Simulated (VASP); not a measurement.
Al: single point with PBE

The system is Al, a slab with vacuum.

```
Al
1.0
     5.72757    0.00000    0.00000
     0.00000    5.72757    0.00000
     0.00000    0.00000   18.07500
Al
17
Direct
  0.25000 0.25000 0.05533
  0.75000 0.25000 0.05533
  0.25000 0.75000 0.05533
  0.75000 0.75000 0.05533
  0.00000 0.00000 0.16743
  0.50000 0.00000 0.16748
  0.00000 0.50000 0.16736
  0.50000 0.50000 0.16743
  0.24928 0.25077 0.28526
  0.74944 0.24940 0.28595
  0.25056 0.75060 0.28595
  0.75072 0.74923 0.28526
  0.00000 0.00000 0.39638
  0.37141 0.87146 0.44387
  0.00000 0.50000 0.39647
  0.50000 0.50000 0.39639
  0.62859 0.12854 0.44387
```

| Item | Value |
| --- | --- |
| Program | VASP 6.6.1 |
| Task | single point |
| Functional | PBE |
| Potentials or basis | VASP PAW PBE potentials, release 64 (Al) |
| Cutoff | 400 eV |
| k mesh | 3 × 3 × 1 |
| Occupations | fermi-dirac, width 0.15 eV |
| Spin | no spin polarisation |

```yaml
Largest_force: 6.925 eV/Å
```

Forces in eV/Å, atoms in the order of the input:
```
Al   0.003 -0.003 -2.025
Al  -0.006 -0.006 -2.075
Al   0.006  0.006 -2.075
Al  -0.003  0.003 -2.025
Al   0.000  0.000  0.056
Al   0.000  0.000  0.133
Al   0.000  0.000  0.246
Al   0.000  0.000  0.056
Al   0.071 -0.072 -0.034
Al  -0.094 -0.094 -0.338
Al   0.094  0.094 -0.338
Al  -0.071  0.072 -0.034
Al   0.000  0.000 -0.521
Al  -3.986 -3.986  4.023
Al   0.000  0.000  1.447
Al   0.000  0.000 -0.519
Al   3.986  3.986  4.023
```

Levels at points of the mesh, in eV from the Fermi level:
| k point | band 21 | band 22 | band 23 | band 24 | band 25 | band 26 |
| --- | --- | --- | --- | --- | --- | --- |
| (0.00, 0.00, 0.00) | -0.57 | -0.54 | -0.32 | 0.16 | 0.29 | 0.40 |

It took 3.7 min on 1 thread of Intel(R) Xeon(R) Processor (Emerald Rapids), with other jobs on the host, peak memory 0.46 GiB.

Caveat: the k points lie up to 0.37 Å⁻¹ apart; the cell carries a net charge on a neutralising background, which shifts energy and pressure; the cell is charged against a uniform background, so pressure and absolute levels hang on convention; there is no dipole correction, which matters where the two faces differ.
